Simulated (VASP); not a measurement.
# SiO2 (P3_221) in VASP: relaxation of cell and atoms with revPBE+D3(BJ)

Aim: the relaxation of cell and atoms of SiO2 with revPBE+D3(BJ).

Program: VASP 6.6.1. These are calculated values, not measurements. Logs are shortened: lines on timing, memory, paths and dates and some standing lists are left out, and cuts for length are marked.

### 1 The cell of the first run

The structure is trigonal, space group P3_221 (No. 154). The conventional cell has a = 4.917 Å, b = 4.917 Å, c = 5.432 Å, α = 90.00°, β = 90.00°, γ = 120.00°. Within 2.1 Å of Si (site symmetry 2) lie 4 O at 1.61 to 1.62 Å. Within 2.1 Å of O (site symmetry 1) lie 2 Si at 1.61 to 1.62 Å.

### 2 Relaxation of cell and atoms, revPBE+D3(BJ)

Contents of INCAR:

```
SYSTEM = SiO2
PREC = Accurate
ENCUT = 600
EDIFF = 1E-7
ISMEAR = -1
SIGMA = 0.05
LREAL = .FALSE.
LASPH = .TRUE.
NELM = 120
ALGO = Normal
ISIF = 3
LWAVE = .FALSE.
LCHARG = .FALSE.
GGA = RE
IVDW = 12
IBRION = 2
NSW = 60
EDIFFG = -0.01
GGA_COMPAT = .FALSE.
NELMIN = 4
```

Contents of KPOINTS:

```
Automatic mesh
0
G
  6 6 5
  0 0 0
```

Contents of POSCAR:

```
SiO2
1.0
    4.9165578074      0.0000000000      0.0000000000
   -2.4582789037      4.2578639604      0.0000000000
    0.0000000000      0.0000000000      5.4316252501
Si O
3 6
Direct
    0.4687982300      0.0000000000      0.6666666667
    0.5312017700      0.5312017700      0.0000000000
    0.0000000000      0.4687982300      0.3333333333
    0.7314397900      0.1445383600      0.4521804000
    0.8554616400      0.5869014300      0.1188470667
    0.4130985700      0.2685602100      0.7855137333
    0.2685602100      0.4130985700      0.2144862667
    0.5869014300      0.8554616400      0.8811529333
    0.1445383600      0.7314397900      0.5478196000
```

Potentials or basis: VASP PAW PBE potentials, release 64 (Si, O).

Launch:

```sh
$ cat potpaw_PBE.64/Si/POTCAR potpaw_PBE.64/O/POTCAR > POTCAR
$ mpirun -np 1 vasp_std > vasp.out
```

OUTCAR:

```text
SYSTEM = SiO2
   PREC = Accurate
   ENCUT = 600
   EDIFF = 1E-7
   ISMEAR = -1
   LREAL = .FALSE.
   LASPH = .TRUE.
   NELM = 120
   ISIF = 3
   GGA = RE
   IVDW = 12
   IBRION = 2
   NSW = 60
   EDIFFG = -0.01
   NELMIN = 4
 IVDW          = 12

 ion  position               nearest neighbor table
   1  0.469  0.000  0.667-   6 1.61   9 1.61   8 1.62   4 1.62   2 3.06   2 3.06   3 3.06   3 3.06

   2  0.531  0.531  0.000-   5 1.61   8 1.61   7 1.62   6 1.62   3 3.06   3 3.06   1 3.06   1 3.06

   3  0.000  0.469  0.333-   7 1.61   4 1.61   5 1.62   9 1.62   2 3.06   2 3.06   1 3.06   1 3.06

   4  0.731  0.145  0.452-   3 1.61   1 1.62
   5  0.855  0.587  0.119-   2 1.61   3 1.62
   6  0.413  0.269  0.786-   1 1.61   2 1.62
   7  0.269  0.413  0.214-   3 1.61   2 1.62
   8  0.587  0.855  0.881-   2 1.61   1 1.62
   9  0.145  0.731  0.548-   1 1.61   3 1.62

  LATTYP: Found a hexagonal cell.
 ALAT       =     4.9165578074
 C/A-ratio  =     1.1047617994

  Lattice vectors:

 A1 = (   4.9165578074,   0.0000000000,   0.0000000000)
 A2 = (  -2.4582789037,   4.2578639604,   0.0000000000)
 A3 = (   0.0000000000,   0.0000000000,   5.4316252501)

Analysis of symmetry for initial positions (statically):
=====================================================================
 Subroutine PRICEL returns:
 Original cell was already a primitive cell.

 Routine SETGRP: Setting up the symmetry group for a
 hexagonal supercell.

 Subroutine GETGRP returns: Found  6 space group operations
 (whereof  2 operations were pure point group operations)
 out of a pool of 24 trial point group operations.

The static configuration has the point symmetry C_2 .
 The point group associated with its full space group is D_3 .

Analysis of symmetry for dynamics (positions and initial velocities):
=====================================================================
 Subroutine PRICEL returns:
 Original cell was already a primitive cell.

 Routine SETGRP: Setting up the symmetry group for a
 hexagonal supercell.

 Subroutine GETGRP returns: Found  6 space group operations
 (whereof  2 operations were pure point group operations)
 out of a pool of 24 trial point group operations.

The dynamic configuration has the point symmetry C_2 .
 The point group associated with its full space group is D_3 .

 Subroutine INISYM returns: Found  6 space group operations
 (whereof  2 operations are pure point group operations),
 and found     1 'primitive' translations

----------------------------------------------------------------------------------------

                                     Primitive cell

  volume of cell :     113.7058

  direct lattice vectors                    reciprocal lattice vectors
     4.916557807  0.000000000  0.000000000     0.203394334  0.117429773  0.000000000
    -2.458278904  4.257863960  0.000000000     0.000000000  0.234859547  0.000000000
     0.000000000  0.000000000  5.431625250     0.000000000  0.000000000  0.184106958

  length of vectors
     4.916557807  4.916557807  5.431625250     0.234859547  0.234859547  0.184106958

  position of ions in fractional coordinates (direct lattice)
     0.468798230  0.000000000  0.666666667
     0.531201770  0.531201770  0.000000000
     1.000000000  0.468798230  0.333333333
     0.731439790  0.144538360  0.452180400
     0.855461640  0.586901430  0.118847067
     0.413098570  0.268560210  0.785513733
     0.268560210  0.413098570  0.214486267
     0.586901430  0.855461640  0.881152933
     0.144538360  0.731439790  0.547819600

  ion indices of the primitive-cell ions
   primitive index   ion index
                 1           1
                 2           2
                 3           3
                 4           4
                 5           5
                 6           6
                 7           7
                 8           8
                 9           9

----------------------------------------------------------------------------------------

 KPOINTS: Automatic mesh

Automatic generation of k-mesh.
 Grid dimensions read from file:
 generate k-points for:    6    6    5

 Generating k-lattice:

  Cartesian coordinates                     Fractional coordinates (reciprocal lattice)
     0.033899056  0.019571629  0.000000000     0.166666667  0.000000000  0.000000000
     0.000000000  0.039143258  0.000000000     0.000000000  0.166666667  0.000000000
     0.000000000  0.000000000  0.036821392     0.000000000  0.000000000  0.200000000

  Length of vectors
     0.039143258  0.039143258  0.036821392

  Shift w.r.t. Gamma in fractional coordinates (k-lattice)
     0.000000000  0.000000000  0.000000000

 Subroutine IBZKPT returns following result:
 ===========================================

 Found     27 irreducible k-points:

 Following reciprocal coordinates:
            Coordinates               Weight
  0.000000  0.000000  0.000000      1.000000
  0.166667 -0.000000  0.000000      6.000000
  0.333333  0.000000  0.000000      6.000000
  0.500000  0.000000  0.000000      3.000000
  0.166667  0.166667  0.000000      6.000000
  0.333333  0.166667  0.000000     12.000000
[... 16 lines left out ...]
  0.500000  0.000000  0.400000      6.000000
  0.166667  0.166667  0.400000     12.000000
 [... further k-points ...]
   k-points           NKPTS =     27   k-points in BZ     NKDIM =     27   number of bands    NBANDS=     29
   number of dos      NEDOS =    301   number of ions     NIONS =      9
   total plane-waves  NPLWV =  76800
   dimension x,y,z NGX =    40 NGY =   40 NGZ =   48
   dimension x,y,z NGXF=    80 NGYF=   80 NGZF=   96
   ions per type =               3   6
   NGX,Y,Z   is equivalent  to a cutoff of  13.53, 13.53, 14.69 a.u.
   NGXF,Y,Z  is equivalent  to a cutoff of  27.05, 27.05, 29.38 a.u.
 SYSTEM =  SiO2
   PREC   = accura    normal or accurate (medium, high low for compatibility)
   ISTART =      0    job   : 0-new  1-cont  2-samecut
   ICHARG =      2    charge: 1-file 2-atom 10-const
   ISPIN  =      1    spin polarized calculation?
   LNONCOLLINEAR =      F non collinear calculations
   LSORBIT =      F    spin-orbit coupling
   LASPH  =      T    aspherical Exc in radial PAW
   ENCUT  =  600.0 eV  44.10 Ry    6.64 a.u.   9.82  9.82 10.85*2*pi/ulx,y,z
   NELM   =    120;   NELMIN=  4; NELMDL= -5     # of ELM steps
   EDIFF  = 0.1E-06   stopping-criterion for ELM
   LREAL  =      F    real-space projection
   EDIFFG = -.1E-01   stopping-criterion for IOM
   NSW    =     60    number of steps for IOM
   IBRION =      2    ionic relax: 0-MD 1-quasi-New 2-CG
   NFREE  =      1    steps in history (QN), initial steepest desc. (CG)
   ISIF   =      3    stress and relaxation
   ISYM   =      2    0-nonsym 1-usesym 2-fastsym
   POTIM  = 0.5000    time-step for ionic-motion
   TEBEG  =    0.0;   TEEND  =   0.0 temperature during run
   PSTRESS=    0.0 pullay stress
   NELECT =      48.0000    total number of electrons
   NUPDOWN=      -1.0000    fix difference up-down
   EMIN   =  10.00;   EMAX   =-10.00  energy-range for DOS
   EFERMI =   0.00;   METHOD = LEGACY
   ISMEAR =    -1;   SIGMA  =   0.05  broadening in eV -4-tet -1-fermi 0-gaus
   EFERMI_NEDOS =   21; number of points for ismear=-14 and -15
   IALGO  =     38    algorithm
   IMIX   =      4    mixing-type and parameters
     AMIX     =   0.40;   BMIX     =  1.00
     AMIX_MAG =   1.60;   BMIX_MAG =  1.00
  volume/ion in A,a.u.               =      12.63        85.26
  Fermi-wavevector in a.u.,A,eV,Ry     =   1.228083  2.320740 20.520137  1.508187
  Thomas-Fermi vector in A             =   2.363022
   LORBIT       =      0    0 simple, 1 ext, 2 COOP (PROOUT), +10 PAW based schemes
   GGA     = RE    functional components
   LHFCALC =     F    Hartree Fock is set to
   AEXX    =    0.0000 exact exchange contribution
   IVDW    =    12    specifies the selected vdW correction
   LEPSILON=     F    determine dielectric tensor
   LRPA    =     F    only Hartree local field effects (RPA)
 conjugate gradient relaxation of ions
 non-spin polarized calculation
  energy-cutoff  :      600.00
  volume of cell :      113.71
 maximum number of plane-waves:      3811
 NGX is ok and might be reduce to    40
   NGX = 19   NGY = 19   NGZ = 21

--------------------------------------- Ionic step        1  -------------------------------------------

 number of electron      48.0000009 magnetization

 Free energy of the ion-electron system (eV)
  ---------------------------------------------------
  ext. energy  EPLUGINS =         0.00000000
  ---------------------------------------------------
  free energy    TOTEN  =       -68.49224803 eV

  energy without entropy =      -68.49224803  energy(sigma->0) =      -68.49224803

------------------------ aborting loop because EDIFF is reached ----------------------------------------

 Edisp (eV)   -2.51680

 E8    (eV) :    -1.5571

  FORCE on cell =-STRESS in cart. coord.  units (eV):
  Direction    XX          YY          ZZ          XY          YZ          ZX
  --------------------------------------------------------------------------------------
  -------------------------------------------------------------------------------------
  Total       2.55667     2.55667     2.42032     0.00000     0.00000     0.00000
  in kB      36.02484    36.02484    34.10368     0.00000     0.00000     0.00000
  external pressure =       35.38 kB  Pullay stress =        0.00 kB
[... 28 lines left out ...]
  energy  without entropy=      -71.0090468562  energy(sigma->0) =      -71.00904686

--------------------------------------- Ionic step        2  -------------------------------------------

 number of electron      47.9999995 magnetization

 E-fermi :   2.0333     XC(G=0):  -8.7514

 val. band max:        0.8752119064   @ k =   0.3333   0.3333   0.0000
 cond. band min:       6.6317228934   @ k =   0.0000   0.0000   0.0000
 fundamental gap:      5.7565109870
 Fermi energy:         2.0332615593

 k-point     1 :       0.0000    0.0000    0.0000
  band No.  band energies     occupation
      1     -18.3141      2.00000
      2     -16.9053      2.00000
      3     -16.9053      2.00000
      4     -16.2960      2.00000
      5     -16.2960      2.00000
      6     -16.2885      2.00000
[... 757 lines left out ...]
     28      10.4715      0.00000
     29      10.8998      0.00000

 [... further k-points ...]

------------------------ aborting loop because EDIFF is reached ----------------------------------------

 Edisp (eV)   -2.40216

 E8    (eV) :    -1.4840

  FORCE on cell =-STRESS in cart. coord.  units (eV):
  Direction    XX          YY          ZZ          XY          YZ          ZX
  --------------------------------------------------------------------------------------
  -------------------------------------------------------------------------------------
  Total      -3.81711    -3.81711    -3.92645    -0.00000     0.00000     0.00000
  in kB     -51.67035   -51.67035   -53.15041    -0.00000     0.00000     0.00000
  external pressure =      -52.16 kB  Pullay stress =        0.00 kB
[... 71 lines left out ...]
  FREE ENERGIE OF THE ION-ELECTRON SYSTEM (eV)
  ---------------------------------------------------
  free  energy   TOTEN  =       -71.0380132894 eV

  energy  without entropy=      -71.0380132893  energy(sigma->0) =      -71.03801329

[... ionic steps 4 to 17 ...]

--------------------------------------- Ionic step       18  -------------------------------------------

 number of electron      48.0000010 magnetization

------------------------ aborting loop because EDIFF is reached ----------------------------------------

 Edisp (eV)   -2.62368

 E8    (eV) :    -1.6273
[... 83 lines left out ...]
  energy  without entropy=      -71.0662711020  energy(sigma->0) =      -71.06627110

--------------------------------------- Ionic step       20  -------------------------------------------

 number of electron      48.0000009 magnetization

 Free energy of the ion-electron system (eV)
  ---------------------------------------------------
  ext. energy  EPLUGINS =         0.00000000
  ---------------------------------------------------
  free energy    TOTEN  =       -68.45406178 eV

  energy without entropy =      -68.45406178  energy(sigma->0) =      -68.45406178

 E-fermi :   2.5340     XC(G=0):  -9.1253

 val. band max:        1.4064740791   @ k =   0.3333   0.3333   0.0000
 cond. band min:       7.4584244784   @ k =   0.0000   0.0000   0.0000
 fundamental gap:      6.0519503994
 Fermi energy:         2.5339514969

 k-point     1 :       0.0000    0.0000    0.0000
  band No.  band energies     occupation
      1     -17.9655      2.00000
      2     -16.4590      2.00000
      3     -16.4590      2.00000
      4     -15.8211      2.00000
      5     -15.8211      2.00000
      6     -15.7837      2.00000
[... 757 lines left out ...]
     28      11.2662      0.00000
     29      11.6957      0.00000

 [... further k-points ...]

------------------------ aborting loop because EDIFF is reached ----------------------------------------

 Edisp (eV)   -2.61253

 E8    (eV) :    -1.6201

  FORCE on cell =-STRESS in cart. coord.  units (eV):
  Direction    XX          YY          ZZ          XY          YZ          ZX
  --------------------------------------------------------------------------------------
  -------------------------------------------------------------------------------------
  Total       0.00487     0.00487     0.00376     0.00000     0.00000     0.00000
  in kB       0.07047     0.07047     0.05450     0.00000     0.00000     0.00000
  external pressure =        0.07 kB  Pullay stress =        0.00 kB
[... 24 lines left out ...]
  FREE ENERGIE OF THE ION-ELECTRON SYSTEM (eV)
  ---------------------------------------------------
  free  energy   TOTEN  =       -71.0665897394 eV

  energy  without entropy=      -71.0665897393  energy(sigma->0) =      -71.06658974

 reached required accuracy - stopping structural energy minimisation
```

Run time: 22 min. Hardware: 1 thread of Oxide Virtual Turin-like, shared host; peak memory 0.29 GiB.

Results:

| Quantity | Value |
| --- | --- |
| Free energy | -71.0666 eV |
| Relaxed volume | 12.29 Å³/atom |
| Relaxed cell | a = 4.868 Å, b = 4.868 Å, c = 5.390 Å, α = 90.00°, β = 90.00°, γ = 120.00° |
| Space group after relaxing (to 0.1 Å) | P3_221 (No. 154) |
| Energy gained by relaxing | 6.4 meV/atom |
| Ionic steps | 20 |
| Pressure after relaxing | 0.0 GPa |
| Largest force after relaxing | 0.009 eV/Å |
| Band gap on the k mesh | 6.05 eV (least direct gap 6.29 eV) |
| Dispersion energy per atom | -0.290 eV |

Forces in eV/Å, atoms in the order of the input:
```
Si  -0.003  0.000  0.000
Si   0.002  0.003  0.000
Si   0.002 -0.003  0.000
O    0.000  0.005  0.008
O   -0.004 -0.003  0.008
O    0.004 -0.002  0.008
O   -0.004  0.003 -0.008
O    0.000 -0.005 -0.008
O    0.004  0.002 -0.008
```

The path:
```
step  energy change (eV)  largest force (eV/Å)  pressure (GPa)  volume (Å³)
   1              0.0000                0.3595            3.54       113.71
   2              0.0239                0.2477           -5.22       118.36
   3             -0.0290                0.0971           -0.38       115.65
   4             -0.0290                0.1021           -0.30       115.61
   5             -0.0320                0.0852           -0.23       115.32
   6             -0.0365                0.1286           -0.01       114.43
   7             -0.0379                0.1346           -0.03       114.23
   8             -0.0379                0.1473           -0.03       114.21
   9             -0.0393                0.1474           -0.04       114.07
  10             -0.0432                0.1478           -0.09       113.63
  11             -0.0491                0.1475           -0.24       112.76
  12             -0.0517                0.1891           -0.66       111.02
  13             -0.0537                0.1074           -0.43       110.64
  14             -0.0541                0.0869           -0.28       110.42
  15             -0.0547                0.0717           -0.11       110.36
  16             -0.0557                0.0478            0.29       110.23
  17             -0.0558                0.0481            0.50       110.16
  18             -0.0564                0.0279            0.43       110.24
  19             -0.0572                0.0569            0.25       110.46
  20             -0.0575                0.0090            0.01       110.63
```

Final structure:
```
Si O
1.0
     4.86849    0.00000    0.00000
    -2.43425    4.21624    0.00000
     0.00000    0.00000    5.38953
Si O
3 6
Direct
  0.46134 0.00000 0.66667
  0.53866 0.53866 0.00000
  0.00000 0.46134 0.33333
  0.71841 0.12591 0.44055
  0.87409 0.59250 0.10722
  0.40750 0.28159 0.77389
  0.28159 0.40750 0.22611
  0.59250 0.87409 0.89278
  0.12591 0.71841 0.55945
```

Caveat: the PAW data sets were made with another functional, which shifts forces and pressure a little. A k mesh can miss the band edges.
